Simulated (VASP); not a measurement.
# CoGe3Pd (P4/mmm) in VASP: relaxation of cell and atoms with PBE

Aim: the relaxation of cell and atoms of CoGe3Pd with PBE.

Everything below comes from runs of VASP 6.6.1. Logs are shortened: lines on timing, memory, paths and dates and some standing lists are left out, and cuts for length are marked.

**1. The cell of the first run**

It takes space group P4/mmm (No. 123, tetragonal). The conventional cell has a = 4.696 Å, b = 4.696 Å, c = 4.828 Å, α = 90.00°, β = 90.00°, γ = 90.00°. Co (site symmetry 4/mmm) has 2 Pd at 2.41 Å and 12 Ge at 3.32 to 3.37 Å within 3.4 Å. Within 3.1 Å of Ge (site symmetry mmm) lie 2 Pd at 2.35 Å. Within 4.4 Å of Ge (site symmetry 4/mmm) lie 4 Co at 3.32 Å and 8 Ge at 3.37 Å and 8 Pd at 4.11 Å. Within 3.1 Å of Pd (site symmetry 4/mmm) lie 4 Ge at 2.35 Å and 2 Co at 2.41 Å.

The cell was generated, and may not be a known phase.

**2. Relaxation of cell and atoms, PBE, collinear spin, ferromagnetic start**

File INCAR:

```
SYSTEM = CoGe3Pd
PREC = Accurate
ENCUT = 600
EDIFF = 1E-7
ISMEAR = 0
SIGMA = 0.1
LREAL = .False.
LASPH = .True.
NELM = 150
ALGO = Normal
ISIF = 3
LWAVE = .False.
LCHARG = .False.
ISPIN = 2
MAGMOM = 2.13 0 0 0 0
LORBIT = 11
LMAXMIX = 4
GGA = PE
IBRION = 2
NSW = 100
EDIFFG = -0.01
KPAR = 4
```

File KPOINTS:

```
Automatic mesh
0
Gamma
  8 8 8
  0 0 0
```

File POSCAR:

```
CoGe3Pd
1.0
    4.6961454902      0.0000000000      0.0000000000
    0.0000000000      4.6961454902      0.0000000000
    0.0000000000      0.0000000000      4.8282783967
Co Ge Pd
1 3 1
Direct
    0.0000000000      0.0000000000      0.5000000000
    0.0000000000      0.5000000000      0.0000000000
    0.5000000000      0.0000000000      0.0000000000
    0.5000000000      0.5000000000      0.5000000000
    0.0000000000      0.0000000000      0.0000000000
```

Potentials or basis: VASP PAW PBE potentials, release 64 (Co, Ge_d, Pd).

On the command line:

```bash
$ cat potpaw_PBE.64/Co/POTCAR potpaw_PBE.64/Ge_d/POTCAR potpaw_PBE.64/Pd/POTCAR > POTCAR
$ mpirun -np 4 vasp_std > vasp.out
```

OUTCAR:

```text
SYSTEM = CoGe3Pd
   PREC = Accurate
   ENCUT = 600
   EDIFF = 1E-7
   ISMEAR = 0
   LREAL = .False.
   LASPH = .True.
   NELM = 150
   ISIF = 3
   ISPIN = 2
   LORBIT = 11
   GGA = PE
   IBRION = 2
   NSW = 100
   EDIFFG = -0.01

 ion  position               nearest neighbor table
   1  0.000  0.000  0.500-   5 2.41   5 2.41
   2  0.000  0.500  0.000-   5 2.35   5 2.35
   3  0.500  0.000  0.000-   5 2.35   5 2.35
   4  0.500  0.500  0.500-
   5  0.000  0.000  0.000-   2 2.35   3 2.35   2 2.35   3 2.35   1 2.41   1 2.41

  LATTYP: Found a simple tetragonal cell.
 ALAT       =     4.6961454902
 C/A-ratio  =     1.0281364593

  Lattice vectors:

 A1 = (   4.6961454902,   0.0000000000,   0.0000000000)
 A2 = (   0.0000000000,   4.6961454902,   0.0000000000)
 A3 = (   0.0000000000,   0.0000000000,   4.8282783967)

Analysis of symmetry for initial positions (statically):
=====================================================================
 Subroutine PRICEL returns:
 Original cell was already a primitive cell.

 Routine SETGRP: Setting up the symmetry group for a
 simple tetragonal supercell.

 Subroutine GETGRP returns: Found 16 space group operations
 (whereof 16 operations were pure point group operations)
 out of a pool of 16 trial point group operations.

The static configuration has the point symmetry D_4h.

Analysis of symmetry for dynamics (positions and initial velocities):
=====================================================================
 Subroutine PRICEL returns:
 Original cell was already a primitive cell.

 Routine SETGRP: Setting up the symmetry group for a
 simple tetragonal supercell.

 Subroutine GETGRP returns: Found 16 space group operations
 (whereof 16 operations were pure point group operations)
 out of a pool of 16 trial point group operations.

The dynamic configuration has the point symmetry D_4h.

Analysis of structural, dynamic, and magnetic symmetry:
=====================================================================
 Subroutine PRICEL returns:
 Original cell was already a primitive cell.

 Routine SETGRP: Setting up the symmetry group for a
 simple tetragonal supercell.

 Subroutine GETGRP returns: Found 16 space group operations
 (whereof 16 operations were pure point group operations)
 out of a pool of 16 trial point group operations.

The overall configuration has the point symmetry D_4h.

 Subroutine INISYM returns: Found 16 space group operations
 (whereof 16 operations are pure point group operations),
 and found     1 'primitive' translations

[... 121 lines left out ...]
  volume/ion in A,a.u.               =      21.30       143.71
  Fermi-wavevector in a.u.,A,eV,Ry     =   1.359647  2.569361 25.152290  1.848641
  Thomas-Fermi vector in A             =   2.486377
   LORBIT       =     11    0 simple, 1 ext, 2 COOP (PROOUT), +10 PAW based schemes
   GGA     = PE    functional components
   LHFCALC =     F    Hartree Fock is set to
   AEXX    =    0.0000 exact exchange contribution
   IVDW    =     0    specifies the selected vdW correction
   LEPSILON=     F    determine dielectric tensor
   LRPA    =     F    only Hartree local field effects (RPA)
 conjugate gradient relaxation of ions
 spin polarized calculation
 Gauss-broadening in eV      SIGMA  =   0.10
  energy-cutoff  :      600.00
  volume of cell :      106.48
 maximum number of plane-waves:      3593
 NGX is ok and might be reduce to    40

--------------------------------------- Ionic step        1  -------------------------------------------

 number of electron      60.9999975 magnetization       1.9193697

 Free energy of the ion-electron system (eV)
  ---------------------------------------------------
  ext. energy  EPLUGINS =         0.00000000
  ---------------------------------------------------
  free energy    TOTEN  =       -22.34906111 eV

  energy without entropy =      -22.32358295  energy(sigma->0) =      -22.33632203

------------------------ aborting loop because EDIFF is reached ----------------------------------------

  FORCE on cell =-STRESS in cart. coord.  units (eV):
  Direction    XX          YY          ZZ          XY          YZ          ZX
  --------------------------------------------------------------------------------------
  -------------------------------------------------------------------------------------
  Total        0.4512269      0.4512269     -0.4349622      0.0000000     -0.0000000      0.0000000
  in kB        6.7893812      6.7893812     -6.5446537      0.0000000     -0.0000000      0.0000000
  external PRESSURE =       2.3447029 kB  Pullay stress =       0.0000000 kB
[... 104 lines left out ...]
--------------------------------------- Ionic step        4  -------------------------------------------

 number of electron      60.9999955 magnetization       1.9310568

 Free energy of the ion-electron system (eV)
  ---------------------------------------------------
  ext. energy  EPLUGINS =         0.00000000
  ---------------------------------------------------
  free energy    TOTEN  =       -22.35197251 eV

  energy without entropy =      -22.32761524  energy(sigma->0) =      -22.33979388

 E-fermi :   5.3762     XC(G=0): -10.4512

 val. band max:        5.3718651380   @ k =   0.2500   0.1250   0.2500
 cond. band min:       5.3801351278   @ k =   0.3750   0.2500   0.3750
 fundamental gap:      0.0082699897
 Fermi energy:         5.3762075472

 spin component 1

 k-point     1 :       0.0000    0.0000    0.0000
  band No.  band energies     occupation
      1     -19.6826      1.00000
      2     -19.6723      1.00000
      3     -19.6723      1.00000
      4     -19.6659      1.00000
      5     -19.6375      1.00000
      6     -19.6303      1.00000
[... 949 lines left out ...]
     36       7.7914      0.00000
     37       9.2387      0.00000

 [... further k-points ...]

 spin component 2

 k-point     1 :       0.0000    0.0000    0.0000
  band No.  band energies     occupation
      1     -19.6786      1.00000
      2     -19.6697      1.00000
      3     -19.6697      1.00000
      4     -19.6619      1.00000
      5     -19.6332      1.00000
      6     -19.6288      1.00000
[... 983 lines left out ...]
  FREE ENERGIE OF THE ION-ELECTRON SYSTEM (eV)
  ---------------------------------------------------
  free  energy   TOTEN  =       -22.3519725139 eV

  energy  without entropy=      -22.3276152420  energy(sigma->0) =      -22.33979388

 reached required accuracy - stopping structural energy minimisation

 total charge

# of ion       s       p       d       tot
------------------------------------------
    1        0.368   0.222   7.230   7.820
    2        1.244   0.938  10.031  12.212
    3        1.244   0.938  10.031  12.212
    4        1.285   0.751   9.976  12.011
    5        0.615   0.757   8.644  10.015
--------------------------------------------------
tot          4.755   3.605  45.911  54.270

 magnetization (x)

# of ion       s       p       d       tot
------------------------------------------
    1        0.017   0.010   1.892   1.919
    2        0.003   0.009  -0.001   0.011
    3        0.003   0.009  -0.001   0.011
    4        0.006  -0.057  -0.001  -0.052
    5       -0.003  -0.008   0.097   0.086
--------------------------------------------------
tot          0.026  -0.036   1.985   1.975
```

CONTCAR:

```text
CoGe3Pd
   1.00000000000000
     4.7142003117739941    0.0000000000000000    0.0000000000000000
    -0.0000000000000000    4.7142003117739941   -0.0000000000000000
     0.0000000000000000   -0.0000000000000000    4.8014266175277607
  Co              Ge              Pd
     1     3     1
Direct
     0.0000000000000000    1.0000000000000000    0.5000000000000000
     1.0000000000000000    0.5000000000000000    0.0000000000000000
     0.5000000000000000    1.0000000000000000    1.0000000000000000
     0.5000000000000000    0.5000000000000000    0.5000000000000000
     0.0000000000000000    1.0000000000000000    1.0000000000000000

  0.00000000E+00  0.00000000E+00  0.00000000E+00
  0.00000000E+00  0.00000000E+00  0.00000000E+00
  0.00000000E+00  0.00000000E+00  0.00000000E+00
  0.00000000E+00  0.00000000E+00  0.00000000E+00
  0.00000000E+00  0.00000000E+00  0.00000000E+00
```

Run time: 9.4 min. Hardware: 4 MPI ranks of Intel Xeon Platinum 8259CL at 2.50GHz (Skylake/Cascade Lake), shared host; peak memory 0.71 GiB.

Results:

```
Free energy                                           : -22.3520 eV
Relaxed volume                                        : 21.34 Å³/atom
Relaxed cell                                          : a = 4.714 Å, b = 4.714 Å, c = 4.801 Å, α = 90.00°, β = 90.00°, γ = 90.00°
Space group after relaxing (to 0.1 Å)                 : P4/mmm (No. 123)
Energy gained by relaxing                             : 0.6 meV/atom
Ionic steps                                           : 4
Pressure after relaxing                               : 0.0 GPa
Net moment                                            : 1.93 μB per cell
Site moments                                          : Co +1.92; Ge +0.01, -0.05 (each value once); Pd +0.09 μB
Valence electrons inside the program's atomic spheres : Co 7.82; Ge 12.21, 12.01 (each value once); Pd 10.02
```

The path:
| step | energy change (eV) | largest force (eV/Å) | pressure (GPa) | volume (Å³) |
| --- | --- | --- | --- | --- |
| 1 | 0.0000 | 0.0000 | 0.23 | 106.48 |
| 2 | -0.0027 | 0.0000 | -0.17 | 106.96 |
| 3 | -0.0028 | 0.0000 | -0.12 | 106.95 |
| 4 | -0.0029 | 0.0000 | -0.02 | 106.71 |

Final structure:
```cif
data_structure
_symmetry_space_group_name_H-M 'P 1'
_symmetry_Int_Tables_number 1
_cell_length_a 4.7142
_cell_length_b 4.7142
_cell_length_c 4.8014
_cell_angle_alpha 90.000
_cell_angle_beta 90.000
_cell_angle_gamma 90.000
_cell_volume 106.71
loop_
_atom_site_label
_atom_site_type_symbol
_atom_site_fract_x
_atom_site_fract_y
_atom_site_fract_z
_atom_site_occupancy
Co1 Co 0.00000 0.00000 0.50000 1
Ge1 Ge 0.00000 0.50000 0.00000 1
Ge2 Ge 0.50000 0.00000 0.00000 1
Ge3 Ge 0.50000 0.50000 0.50000 1
Pd1 Pd 0.00000 0.00000 0.00000 1
```
